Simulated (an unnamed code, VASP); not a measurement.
## Two plane-wave programs on GaBSb2

```xyz
4
Lattice="3.9127 0.0000 0.0000 0.0000 3.9127 0.0000 0.0000 0.0000 5.6820" Properties=species:S:1:pos:R:3 pbc="T T T"
B     0.0000    0.0000    0.0000
Sb    0.0000    1.9563    1.2346
Sb    1.9563    0.0000    4.4473
Ga    1.9563    1.9563    2.8410
```

Alike in both runs: task single point; functional r2SCAN; k mesh 6 × 6 × 4; occupations fermi-dirac, width 0.02 eV; no spin polarisation.

|  | VASP | unnamed code |
| --- | --- | --- |
| version | VASP 6.6.1 | unnamed code |
| potentials or method | VASP PAW PBE potentials, release 64 (B, Sb, Ga_d) | plane waves, PAW |
| plane-wave cutoff (eV) | 520 | 500 |
| valence electrons in the cell | 26 | 46 |

```tsv
	VASP	unnamed code	unnamed code less VASP
pressure (GPa)	5.4	5.1	-0.28
rms of the force components (eV/Å)	0.022	0.035	+0.0121
```

VASP's potentials were made for PBE, not for r2SCAN. With one functional, cell and mesh, what is left measures potentials, basis and numerics. VASP's potentials hold 26 valence electrons a cell and the unnamed code's 46, so a difference there can come from the potentials and not from the codes.

Neither program's run includes spin-orbit coupling.

Time and hardware:

- unnamed code: 8 s of wall time on 2 threads of an Arm Neoverse V2, started by `dft run input.yaml --threads 2 --pin off --max-ram 2764MiB --backend cpu --events-out ev --progress --plain --runs-dir out`.

Each time is that of a single run on a host shared with other jobs, which can slow it. A time includes anything else that the run computed. The unnamed code was a development build. These times show the scale of the cost.
